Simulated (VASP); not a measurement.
# Mg2SO2 (Periclase) in VASP: further runs

Mg2SO2 (Periclase) is run at these levels: PBE; tasks: single point.

All numbers are computed with VASP 6.6.1; they aren't measurements. Logs are shortened: lines on timing, memory, paths and dates and some standing lists are left out, and cuts for length are marked.

## 1. The cell of the first run

The cell holds a slab with vacuum, 5 atoms: a = 2.982 Å, b = 2.982 Å, c = 18.652 Å, α = 90.00°, β = 90.00°, γ = 60.00°.

## 2. Single point, PBE

Contents of INCAR:

```
SYSTEM = Mg2SO2
PREC = Accurate
ENCUT = 520
EDIFF = 1E-6
ISMEAR = 0
SIGMA = 0.05
LREAL = .False.
LASPH = .True.
NELM = 120
ALGO = Normal
ISIF = 2
LWAVE = .False.
LCHARG = .True.
LDIPOL = .True.
IDIPOL = 3
DIPOL = 0.5 0.5 0.481
GGA = PE
LELF = .True.
LVHAR = .True.
LVACPOTAV = .True.
NBANDS = 19
GGA_COMPAT = .False.
NELMDL = -8
```

Contents of KPOINTS:

```
regular mesh
0
Gamma
  5 5 1
  0 0 0
```

Contents of POSCAR:

```
Mg2SO2
1.0
    2.9818692963      0.0000000000      0.0000000000
    1.4909346481      2.5823745613      0.0000000000
    0.0000000000      0.0000000000     18.6520291278
Mg O S
2 2 1
Direct
    0.0000000000      0.0000000000      0.3377648596
    0.3333333333      0.3333333333      0.4682968285
    0.6666666667      0.6666666667      0.4030308440
    1.0000000000      1.0000000000      0.5335628129
    1.0000000000      1.0000000000      0.6622351404
```

Potentials or basis: VASP PAW PBE potentials, release 64 (Mg, O, S).

Run with:

```console
$ cat potpaw_PBE.64/Mg/POTCAR potpaw_PBE.64/O/POTCAR potpaw_PBE.64/S/POTCAR > POTCAR
$ mpirun -np 1 vasp_std > vasp.out
```

OUTCAR:

```text
SYSTEM = Mg2SO2
   PREC = Accurate
   ENCUT = 520
   EDIFF = 1E-6
   ISMEAR = 0
   LREAL = .False.
   LASPH = .True.
   NELM = 120
   ISIF = 2
   GGA = PE
   NELMDL = -8

 ion  position               nearest neighbor table
   1  0.000  0.000  0.338-   3 2.11   3 2.11   3 2.11   2 2.98   2 2.98   2 2.98
   2  0.333  0.333  0.468-   4 2.11   4 2.11   4 2.11   3 2.11   3 2.11   3 2.11   1 2.98   1 2.98
                             1 2.98
   3  0.667  0.667  0.403-   1 2.11   1 2.11   1 2.11   2 2.11   2 2.11   2 2.11
   4  0.000  0.000  0.534-   2 2.11   2 2.11   2 2.11
   5  0.000  0.000  0.662-

  LATTYP: Found a hexagonal cell.
 ALAT       =     2.9818692962
 C/A-ratio  =     6.2551464450

  Lattice vectors:

 A1 = (  -1.4909346481,  -2.5823745613,   0.0000000000)
 A2 = (   2.9818692963,   0.0000000000,   0.0000000000)
 A3 = (   0.0000000000,   0.0000000000,  18.6520291278)

Analysis of symmetry for initial positions (statically):
=====================================================================
 Subroutine PRICEL returns:
 Original cell was already a primitive cell.

 Routine SETGRP: Setting up the symmetry group for a
 hexagonal supercell.

 Subroutine GETGRP returns: Found  6 space group operations
 (whereof  6 operations were pure point group operations)
 out of a pool of 24 trial point group operations.

The static configuration has the point symmetry C_3v.

Analysis of symmetry for dynamics (positions and initial velocities):
=====================================================================
 Subroutine PRICEL returns:
 Original cell was already a primitive cell.

 Routine SETGRP: Setting up the symmetry group for a
 hexagonal supercell.

 Subroutine GETGRP returns: Found  6 space group operations
 (whereof  6 operations were pure point group operations)
 out of a pool of 24 trial point group operations.

The dynamic configuration has the point symmetry C_3v.

 Subroutine INISYM returns: Found  6 space group operations
 (whereof  6 operations are pure point group operations),
 and found     1 'primitive' translations

----------------------------------------------------------------------------------------

                                     Primitive cell

  volume of cell :     143.6263

  direct lattice vectors                    reciprocal lattice vectors
     2.981869296  0.000000000  0.000000000     0.335360105 -0.193620247  0.000000000
     1.490934648  2.582374561  0.000000000     0.000000000  0.387240494  0.000000000
     0.000000000  0.000000000 18.652029128     0.000000000  0.000000000  0.053613470

  length of vectors
     2.981869296  2.981869296 18.652029128     0.387240494  0.387240494  0.053613470

  position of ions in fractional coordinates (direct lattice)
     0.000000000  0.000000000  0.337764860
     0.333333333  0.333333333  0.468296829
     0.666666667  0.666666667  0.403030844
     0.000000000  0.000000000  0.533562813
     0.000000000  0.000000000  0.662235140

  ion indices of the primitive-cell ions
   primitive index   ion index
                 1           1
                 2           2
                 3           3
                 4           4
                 5           5

----------------------------------------------------------------------------------------

 KPOINTS: regular mesh

Automatic generation of k-mesh.
 Grid dimensions read from file:
 generate k-points for:    5    5    1

 Generating k-lattice:

  Cartesian coordinates                     Fractional coordinates (reciprocal lattice)
     0.067072021 -0.038724049  0.000000000     0.200000000  0.000000000  0.000000000
     0.000000000  0.077448099  0.000000000     0.000000000  0.200000000  0.000000000
     0.000000000  0.000000000  0.053613470     0.000000000  0.000000000  1.000000000

  Length of vectors
     0.077448099  0.077448099  0.053613470

  Shift w.r.t. Gamma in fractional coordinates (k-lattice)
     0.000000000  0.000000000  0.000000000

 Subroutine IBZKPT returns following result:
 ===========================================

 Found      5 irreducible k-points:

 Following reciprocal coordinates:
            Coordinates               Weight
  0.000000  0.000000  0.000000      1.000000
  0.200000 -0.000000  0.000000      6.000000
  0.400000 -0.000000  0.000000      6.000000
  0.400000  0.200000  0.000000      6.000000
 -0.400000  0.200000  0.000000      6.000000
   k-points           NKPTS =      5   k-points in BZ     NKDIM =      5   number of bands    NBANDS=     19
   number of dos      NEDOS =    301   number of ions     NIONS =      5
   total plane-waves  NPLWV =  80640
   dimension x,y,z NGX =    24 NGY =   24 NGZ =  140
   dimension x,y,z NGXF=    48 NGYF=   48 NGZF=  280
   ions per type =               2   2   1
   NGX,Y,Z   is equivalent  to a cutoff of  13.38, 13.38, 12.48 a.u.
   NGXF,Y,Z  is equivalent  to a cutoff of  26.76, 26.76, 24.96 a.u.
 SYSTEM =  Mg2SO2
   PREC   = accura    normal or accurate (medium, high low for compatibility)
   ISTART =      0    job   : 0-new  1-cont  2-samecut
   ICHARG =      2    charge: 1-file 2-atom 10-const
   ISPIN  =      1    spin polarized calculation?
   LNONCOLLINEAR =      F non collinear calculations
   LSORBIT =      F    spin-orbit coupling
   LASPH  =      T    aspherical Exc in radial PAW
   ENCUT  =  520.0 eV  38.22 Ry    6.18 a.u.   5.54  5.54 34.68*2*pi/ulx,y,z
   NELM   =    120;   NELMIN=  2; NELMDL= -8     # of ELM steps
   EDIFF  = 0.1E-05   stopping-criterion for ELM
   LREAL  =      F    real-space projection
   EDIFFG = 0.1E-04   stopping-criterion for IOM
   NSW    =      0    number of steps for IOM
   IBRION =     -1    ionic relax: 0-MD 1-quasi-New 2-CG
   NFREE  =      0    steps in history (QN), initial steepest desc. (CG)
   ISIF   =      2    stress and relaxation
   ISYM   =      2    0-nonsym 1-usesym 2-fastsym
   POTIM  = 0.5000    time-step for ionic-motion
   TEBEG  =    0.0;   TEEND  =   0.0 temperature during run
   PSTRESS=    0.0 pullay stress
   NELECT =      22.0000    total number of electrons
   NUPDOWN=      -1.0000    fix difference up-down
   EMIN   =  10.00;   EMAX   =-10.00  energy-range for DOS
   EFERMI =   0.00;   METHOD = LEGACY
   ISMEAR =     0;   SIGMA  =   0.05  broadening in eV -4-tet -1-fermi 0-gaus
   EFERMI_NEDOS =   21; number of points for ismear=-14 and -15
   IALGO  =     38    algorithm
   IMIX   =      4    mixing-type and parameters
     AMIX     =   0.40;   BMIX     =  1.00
     AMIX_MAG =   1.60;   BMIX_MAG =  1.00
  volume/ion in A,a.u.               =      28.73       193.85
  Fermi-wavevector in a.u.,A,eV,Ry     =   0.875933  1.655274 10.439197  0.767259
  Thomas-Fermi vector in A             =   1.995673
   LORBIT       =      0    0 simple, 1 ext, 2 COOP (PROOUT), +10 PAW based schemes
   GGA     = PE    functional components
   LHFCALC =     F    Hartree Fock is set to
   AEXX    =    0.0000 exact exchange contribution
   IVDW    =     0    specifies the selected vdW correction
   LEPSILON=     F    determine dielectric tensor
   LRPA    =     F    only Hartree local field effects (RPA)
 non-spin polarized calculation
 Gauss-broadening in eV      SIGMA  =   0.05
  energy-cutoff  :      520.00
  volume of cell :      143.63
 maximum number of plane-waves:      3921
 NGX is ok and might be reduce to    24
   NGX = 11   NGY = 11   NGZ = 69

 dipolmoment           0.000000      0.000000     -0.005957 electrons x Angstroem

 number of electron      22.0000003 magnetization

 dipolmoment           0.000000      0.000000      0.049239 electrons x Angstroem

 Free energy of the ion-electron system (eV)
  ---------------------------------------------------
  ext. energy  EPLUGINS =         0.00000000
  ---------------------------------------------------
  free energy    TOTEN  =       -21.72013547 eV

  energy without entropy =      -21.71354653  energy(sigma->0) =      -21.71684100

 E-fermi :  -0.9252     XC(G=0):  -5.5099

 val. band max:       -0.9316141910   @ k =   0.0000   0.0000   0.0000
 cond. band min:      -0.8887006136   @ k =   0.4000   0.2000   0.0000
 fundamental gap:      0.0429135774
 Fermi energy:        -0.9252078714

 k-point     1 :       0.0000    0.0000    0.0000
  band No.  band energies     occupation
      1     -20.6686      2.00000
      2     -17.4346      2.00000
      3     -14.1824      2.00000
      4      -7.4513      2.00000
      5      -4.7785      2.00000
      6      -4.3489      2.00000
[... 11 lines left out ...]
     18       6.9467      0.00000
     19       7.1223      0.00000

 k-point     2 :       0.2000   -0.0000    0.0000
  band No.  band energies     occupation
      1     -20.4045      2.00000
      2     -17.2241      2.00000
      3     -13.6054      2.00000
      4      -7.0057      2.00000
      5      -5.9515      2.00000
      6      -4.5951      2.00000
[... 11 lines left out ...]
     18       7.2615      0.00000
     19       7.9708      0.00000

 k-point     3 :       0.4000   -0.0000    0.0000
  band No.  band energies     occupation
      1     -19.9316      2.00000
      2     -16.8572      2.00000
      3     -12.3125      2.00000
      4      -7.6726      2.00000
      5      -6.1532      2.00000
      6      -4.9607      2.00000
[... 11 lines left out ...]
     18       7.6629      0.00000
     19       7.8043      0.00000

 k-point     4 :       0.4000    0.2000    0.0000
  band No.  band energies     occupation
      1     -20.0299      2.00000
      2     -16.9309      2.00000
      3     -12.6320      2.00000
      4      -7.0882      2.00000
      5      -6.3159      2.00000
      6      -5.3756      2.00000
[... 11 lines left out ...]
     18       7.1351      0.00000
     19       7.6065      0.00000

 k-point     5 :      -0.4000    0.2000    0.0000
  band No.  band energies     occupation
      1     -19.7799      2.00000
      2     -16.7378      2.00000
      3     -11.7957      2.00000
      4      -7.5511      2.00000
      5      -6.0234      2.00000
      6      -5.8880      2.00000
[... 11 lines left out ...]
     18       8.1889      0.00000
     19       8.5856      0.00000

------------------------ aborting loop because EDIFF is reached ----------------------------------------

  FORCE on cell =-STRESS in cart. coord.  units (eV):
  Direction    XX          YY          ZZ          XY          YZ          ZX
  --------------------------------------------------------------------------------------
  -------------------------------------------------------------------------------------
  Total        0.7491010      0.7491010     -7.0815085     -0.0000000      0.0000000      0.0000000
  in kB        8.3563577      8.3563577    -78.9955154     -0.0000000      0.0000000      0.0000000
  external PRESSURE =     -20.7609333 kB  Pullay stress =       0.0000000 kB

 VOLUME and BASIS-vectors are now :
 -----------------------------------------------------------------------------
  energy-cutoff  :      520.00
  volume of cell :      143.63
      direct lattice vectors                 reciprocal lattice vectors
     2.981869296  0.000000000  0.000000000     0.335360105 -0.193620247  0.000000000
     1.490934648  2.582374561  0.000000000     0.000000000  0.387240494  0.000000000
     0.000000000  0.000000000 18.652029128     0.000000000  0.000000000  0.053613470

 POSITION                                       TOTAL-FORCE (eV/Angst)
 -----------------------------------------------------------------------------------
      0.00000      0.00000      6.30000        -0.000000      0.000000      0.183026
      1.49093      0.86079      8.73469         0.000000      0.000000      3.435460
      2.98187      1.72158      7.51734         0.000000     -0.000000     -1.257193
      0.00000      0.00000      9.95203         0.000000      0.000000     -0.176096
      0.00000      0.00000     12.35203         0.000000      0.000000     -2.185196
 -----------------------------------------------------------------------------------
    total drift:                               -0.000000     -0.000000      0.000252

  FREE ENERGIE OF THE ION-ELECTRON SYSTEM (eV)
  ---------------------------------------------------
  free  energy   TOTEN  =       -21.7201354720 eV

  energy  without entropy=      -21.7135465285  energy(sigma->0) =      -21.71684100

 vacuum level on the upper side and lower side of the slab         4.666         3.508
```

Run time: 22 s. Hardware: 1 thread of Intel Xeon 6975P-C (Granite Rapids), shared host; peak memory 0.26 GiB.

Results:

| Quantity | Value |
| --- | --- |
| Free energy | -21.7201 eV |
| Largest force | 3.435 eV/Å |
| Band gap on the k mesh | zero (band 11 reaches -0.57 eV, above the bottom of band 12 at -1.03 eV) |

Forces on the atoms (eV/Å):
```
Mg   0.000  0.000  0.183
Mg   0.000  0.000  3.435
O    0.000  0.000 -1.257
O    0.000  0.000 -0.176
S    0.000  0.000 -2.185
```

Levels at points of the mesh, in eV from the Fermi level:
```
           k point  band 7  band 8  band 9  band 10  band 11  band 12  band 13  band 14  band 15  band 16
(0.00, 0.00, 0.00)   -3.42   -2.19   -0.45    -0.01    -0.01     2.31     2.31     2.91     4.38     5.25
```

Caveat: the k points lie up to 0.49 Å⁻¹ apart.

## 3. Single point, PBE

Contents of INCAR:

```
SYSTEM = Mg2SO2
PREC = Accurate
ENCUT = 520
EDIFF = 1E-6
ISMEAR = 0
SIGMA = 0.05
LREAL = .FALSE.
LASPH = .TRUE.
NELM = 120
ALGO = Normal
ISIF = 2
LWAVE = .FALSE.
LCHARG = .TRUE.
LDIPOL = .TRUE.
IDIPOL = 3
DIPOL = 0.5 0.5 0.476
GGA = PE
LELF = .TRUE.
LVHAR = .TRUE.
LVACPOTAV = .TRUE.
NBANDS = 19
GGA_COMPAT = .FALSE.
NELMDL = -8
```

Contents of KPOINTS:

```
regular mesh
0
G
  5 5 1
  0 0 0
```

Contents of POSCAR:

```
Mg2SO2
1.0
    2.9818692963      0.0000000000      0.0000000000
    1.4909346481      2.5823745613      0.0000000000
    0.0000000000      0.0000000000     18.6520291278
Mg O S
2 2 1
Direct
    0.0000000000      0.0000000000      0.3297228392
    0.3333333333      0.3333333333      0.4602548080
    0.6666666667      0.6666666667      0.3949888236
    1.0000000000      1.0000000000      0.5255207924
    1.0000000000      1.0000000000      0.6702771608
```

Potentials or basis: VASP PAW PBE potentials, release 64 (Mg, O, S).

Run with:

```console
$ cat potpaw_PBE.64/Mg/POTCAR potpaw_PBE.64/O/POTCAR potpaw_PBE.64/S/POTCAR > POTCAR
$ mpirun -np 1 vasp_std > vasp.out
```

Wall time 25 s (1 thread of Intel Xeon 6975P-C (Granite Rapids), shared host); peak memory 0.26 GiB.

It converged, with:

```
Free energy            : -21.2285 eV
Largest force          : 3.311 eV/Å
Band gap on the k mesh : zero (band 11 reaches -0.96 eV, above the bottom of band 12 at -1.15 eV)
```

Forces on the atoms (eV/Å):
```
Mg   0.000  0.000  0.347
Mg   0.000  0.000  3.311
O    0.000  0.000 -1.565
O    0.000  0.000 -1.116
S    0.000  0.000 -0.976
```

Levels at points of the mesh, in eV from the Fermi level:
```
           k point  band 7  band 8  band 9  band 10  band 11  band 12  band 13  band 14  band 15  band 16
(0.00, 0.00, 0.00)   -3.21   -2.19   -0.67     0.18     0.18     2.45     2.45     2.92     4.42     5.56
```

Caveat: the k points lie up to 0.49 Å⁻¹ apart.

## 4. Single point, PBE

Contents of INCAR:

```
  PREC = Accurate
  ENCUT = 520
  EDIFF = 1E-6
  ISMEAR = 0
  SIGMA = 0.05
  LREAL = False
  LASPH = True
  NELM = 120
  ALGO = Normal
  ISIF = 2
  LWAVE = False
  LCHARG = True
  LDIPOL = True
  IDIPOL = 3
  DIPOL = 0.5 0.5 0.470
  GGA = PE
  LELF = True
  LVHAR = True
  LVACPOTAV = True
  NBANDS = 19
  GGA_COMPAT = False
  NELMDL = -8
```

Contents of KPOINTS:

```
Automatic mesh
0
Gamma
  5 5 1
```

Contents of POSCAR:

```
Mg2SO2
1.0
    2.9818692963      0.0000000000      0.0000000000
    1.4909346481      2.5823745613      0.0000000000
    0.0000000000      0.0000000000     18.6520291278
Mg O S
2 2 1
Direct
    0.0000000000      0.0000000000      0.3190001452
    0.3333333333      0.3333333333      0.4495321141
    0.6666666667      0.6666666667      0.3842661296
    1.0000000000      1.0000000000      0.5147980985
    1.0000000000      1.0000000000      0.6809998548
```

Run with:

```console
$ cat potpaw_PBE.64/Mg/POTCAR potpaw_PBE.64/O/POTCAR potpaw_PBE.64/S/POTCAR > POTCAR
$ mpirun -np 1 vasp_std > vasp.out
```

Run time: 23 s. Hardware: 1 thread of Intel Xeon 6975P-C (Granite Rapids), shared host; peak memory 0.26 GiB.

The run converged. Its results:

| Quantity | Value |
| --- | --- |
| Free energy | -21.0326 eV |
| Largest force | 3.018 eV/Å |
| Band gap on the k mesh | zero (band 11 reaches -1.13 eV, above the bottom of band 12 at -1.36 eV) |

Forces in eV/Å, atoms in the order of the input:
```
Mg   0.000  0.000  0.548
Mg   0.000  0.000  3.018
O    0.000  0.000 -1.868
O    0.000  0.000 -1.502
S    0.000  0.000 -0.197
```

Levels at points of the mesh, in eV from the Fermi level:
```csv
k point,band 9,band 10,band 11,band 12,band 13,band 14
"(0.00, 0.00, 0.00)",-0.73,0.24,0.24,2.53,2.53,2.94
```

Caveat: the k points lie up to 0.49 Å⁻¹ apart.
